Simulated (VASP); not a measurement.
# Cu (Fm-3m) in VASP: relaxation of cell and atoms with PBE

Aim: the relaxation of cell and atoms of Cu with PBE.

Everything below comes from runs of VASP 6.6.1. Logs are shortened: lines on timing, memory, paths and dates and some standing lists are left out, and cuts for length are marked.

### Step 1. The cell of the first run

The structure is cubic, space group Fm-3m (No. 225). The conventional cell has a = 3.615 Å, b = 3.615 Å, c = 3.615 Å, α = 90.00°, β = 90.00°, γ = 90.00°. Within 3.4 Å of Cu (site symmetry m-3m) lie 12 Cu at 2.56 Å.

### Step 2. Relaxation of cell and atoms, PBE, target pressure 7.3 GPa, at which the enthalpy is minimised

Input file INCAR:

```
SYSTEM = Cu
PREC = Accurate ; ENCUT = 600
EDIFF = 1E-7 ; ISMEAR = 0
SIGMA = 0.1 ; LREAL = .FALSE.
LASPH = .TRUE. ; NELM = 120
ALGO = Normal ; ISIF = 3
LWAVE = .FALSE. ; LCHARG = .FALSE.
GGA = PE ; IBRION = 2
NSW = 100 ; EDIFFG = -0.002
PSTRESS = 73.0 ; GGA_COMPAT = .FALSE.
NELMIN = 4
```

Input file KPOINTS:

```
regular mesh
0
G
  20 20 20
  0 0 0
```

Input file POSCAR:

```
Cu
1.0
    0.0000000000      1.8075000000      1.8075000000
    1.8075000000      0.0000000000      1.8075000000
    1.8075000000      1.8075000000      0.0000000000
Cu
1
Direct
    0.0000000000      0.0000000000      0.0000000000
```

Potentials or basis: VASP PAW PBE potentials, release 64 (Cu).

Command:

```
$ cat potpaw_PBE.64/Cu/POTCAR > POTCAR
$ mpirun -np 1 vasp_std > vasp.out
```

OUTCAR:

```text
SYSTEM = Cu
   PREC = Accurate
   ENCUT = 600
   EDIFF = 1E-7
   ISMEAR = 0
   LREAL = .FALSE.
   LASPH = .TRUE.
   NELM = 120
   ISIF = 3
   GGA = PE
   IBRION = 2
   NSW = 100
   EDIFFG = -0.002
   PSTRESS = 73.0
   NELMIN = 4

 ion  position               nearest neighbor table
   1  0.000  0.000  0.000-

  LATTYP: Found a face centered cubic cell.
 ALAT       =     3.6150000000

  Lattice vectors:

 A1 = (   0.0000000000,   1.8075000000,   1.8075000000)
 A2 = (   1.8075000000,   0.0000000000,   1.8075000000)
 A3 = (   1.8075000000,   1.8075000000,   0.0000000000)

Analysis of symmetry for initial positions (statically):
=====================================================================
 Subroutine PRICEL returns:
 Original cell was already a primitive cell.

 Routine SETGRP: Setting up the symmetry group for a
 face centered cubic supercell.

 Subroutine GETGRP returns: Found 48 space group operations
 (whereof 48 operations were pure point group operations)
 out of a pool of 48 trial point group operations.

The static configuration has the point symmetry O_h .

Analysis of symmetry for dynamics (positions and initial velocities):
=====================================================================
 Subroutine PRICEL returns:
 Original cell was already a primitive cell.

 Routine SETGRP: Setting up the symmetry group for a
 face centered cubic supercell.

 Subroutine GETGRP returns: Found 48 space group operations
 (whereof 48 operations were pure point group operations)
 out of a pool of 48 trial point group operations.

The dynamic configuration has the point symmetry O_h .

 Subroutine INISYM returns: Found 48 space group operations
 (whereof 48 operations are pure point group operations),
 and found     1 'primitive' translations

----------------------------------------------------------------------------------------

                                     Primitive cell

  volume of cell :      11.8104

  direct lattice vectors                    reciprocal lattice vectors
     0.000000000  1.807500000  1.807500000    -0.276625173  0.276625173  0.276625173
     1.807500000  0.000000000  1.807500000     0.276625173 -0.276625173  0.276625173
     1.807500000  1.807500000  0.000000000     0.276625173  0.276625173 -0.276625173
[... 87 lines left out ...]
   NFREE  =      1    steps in history (QN), initial steepest desc. (CG)
   ISIF   =      3    stress and relaxation
   ISYM   =      2    0-nonsym 1-usesym 2-fastsym
   POTIM  = 0.5000    time-step for ionic-motion
   TEBEG  =    0.0;   TEEND  =   0.0 temperature during run
   PSTRESS=   73.0 pullay stress
   NELECT =      11.0000    total number of electrons
   NUPDOWN=      -1.0000    fix difference up-down
   EMIN   =  10.00;   EMAX   =-10.00  energy-range for DOS
   EFERMI =   0.00;   METHOD = LEGACY
   ISMEAR =     0;   SIGMA  =   0.10  broadening in eV -4-tet -1-fermi 0-gaus
   EFERMI_NEDOS =   21; number of points for ismear=-14 and -15
   IALGO  =     38    algorithm
   IMIX   =      4    mixing-type and parameters
     AMIX     =   0.40;   BMIX     =  1.00
     AMIX_MAG =   1.60;   BMIX_MAG =  1.00
  volume/ion in A,a.u.               =      11.81        79.70
  Fermi-wavevector in a.u.,A,eV,Ry     =   1.598763  3.021224 34.777078  2.556043
  Thomas-Fermi vector in A             =   2.696162
   LORBIT       =      0    0 simple, 1 ext, 2 COOP (PROOUT), +10 PAW based schemes
   GGA     = PE    functional components
   LHFCALC =     F    Hartree Fock is set to
   AEXX    =    0.0000 exact exchange contribution
   IVDW    =     0    specifies the selected vdW correction
   LEPSILON=     F    determine dielectric tensor
   LRPA    =     F    only Hartree local field effects (RPA)
 conjugate gradient relaxation of ions
 non-spin polarized calculation
 Gauss-broadening in eV      SIGMA  =   0.10
  energy-cutoff  :      600.00
  volume of cell :       11.81
 maximum number of plane-waves:       411
   NGX = 11   NGY = 11   NGZ = 11

--------------------------------------- Ionic step        1  -------------------------------------------

 number of electron      11.0000001 magnetization

 Free energy of the ion-electron system (eV)
  ---------------------------------------------------
  ext. energy  EPLUGINS =         0.00000000
  ---------------------------------------------------
  free energy    TOTEN  =        -3.72806704 eV

  energy without entropy =       -3.72675254  energy(sigma->0) =       -3.72740979

------------------------ aborting loop because EDIFF is reached ----------------------------------------

  FORCE on cell =-STRESS in cart. coord.  units (eV):
  Direction    XX          YY          ZZ          XY          YZ          ZX
  --------------------------------------------------------------------------------------
  -------------------------------------------------------------------------------------
  Total        0.1747633      0.1747633      0.1747633      0.0000000     -0.0000000      0.0000000
  in kB       23.7080580     23.7080580     23.7080580      0.0000000     -0.0000000      0.0000000
  external PRESSURE =     -49.2919420 kB  Pullay stress =      73.0000000 kB
[... 61 lines left out ...]
--------------------------------------- Ionic step        3  -------------------------------------------

 number of electron      11.0000012 magnetization

 Free energy of the ion-electron system (eV)
  ---------------------------------------------------
  ext. energy  EPLUGINS =         0.00000000
  ---------------------------------------------------
  free energy    TOTEN  =        -3.71747871 eV

  energy without entropy =       -3.71620358  energy(sigma->0) =       -3.71684114

 E-fermi :   7.9483     XC(G=0): -12.9050

 val. band max:        7.9452656197   @ k =   0.5000   0.2500   0.1000
 cond. band min:       8.0011724922   @ k =  -0.4500   0.1000   0.0000
 fundamental gap:      0.0559068726
 Fermi energy:         7.9482521291

 k-point     1 :       0.0000    0.0000    0.0000
  band No.  band energies     occupation
      1      -1.6153      2.00000
      2       4.8507      2.00000
      3       4.8507      2.00000
      4       4.8507      2.00000
      5       5.7130      2.00000
      6       5.7130      2.00000
      7      30.8117      0.00000
      8      33.6969      0.00000
      9      33.6969      0.00000
[... 265 lines left out ...]
 k-point    24 :      -0.3500    0.0500    0.0000
  band No.  band energies     occupation
      1       2.2602      2.00000
      2       4.8770      2.00000
      3       4.9189      2.00000
      4       5.0453      2.00000
      5       6.0430      2.00000
      6       6.3359      2.00000
      7      15.4382      0.00000
      8      28.1184      0.00000
      9      30.4972      0.00000

 [... further k-points ...]
[... 5 lines left out ...]
  --------------------------------------------------------------------------------------
  -------------------------------------------------------------------------------------
  Total        0.5220854      0.5220854      0.5220854      0.0000000     -0.0000000     -0.0000000
  in kB       73.0337764     73.0337764     73.0337764      0.0000000     -0.0000000     -0.0000000
  external PRESSURE =       0.0337764 kB  Pullay stress =      73.0000000 kB
[... 20 lines left out ...]
  energy  without entropy=       -3.7162035754  energy(sigma->0) =       -3.71684114

  enthalpy is  TOTEN    =        -3.1956347688 eV   P V=        0.5218439413

 reached required accuracy - stopping structural energy minimisation
```

Wall time 38 s (1 thread of Intel Xeon 8481C, shared host); peak memory 0.16 GiB.

Results:

```
Free energy                                                : -3.7175 eV
Relaxed volume                                             : 11.45 Å³/atom
Relaxed cell                                               : a = 2.530 Å, b = 2.530 Å, c = 2.530 Å, α = 60.00°, β = 60.00°, γ = 60.00°
Space group after relaxing (to 0.1 Å)                      : Fm-3m (No. 225)
Energy change on relaxing (the run minimises the enthalpy) : +10.6 meV/atom
Ionic steps                                                : 3
Pressure after relaxing                                    : 7.3 GPa
Band gap on the k mesh                                     : zero (an odd number of electrons rules out a gap without spin polarisation)
```

Step by step:
```tsv
step	energy change (eV)	largest force (eV/Å)	pressure (GPa)	volume (Å³)
1	0.0000	0.0000	2.37	11.81
2	0.0253	0.0000	11.39	11.20
3	0.0106	0.0000	7.30	11.45
```

Final structure:
```yaml
crystal:
  lattice:
    - [0.00000, 1.78909, 1.78909]
    - [1.78909, 0.00000, 1.78909]
    - [1.78909, 1.78909, 0.00000]
  atoms:
    - { symbol: Cu, position: [0.00000, 0.00000, 0.00000] }
```

Caveat: the cell is relaxed towards a set pressure, so the run minimises the enthalpy, not the energy.

The gap in the log of VASP goes by the Fermi energy; the results here count the filled bands.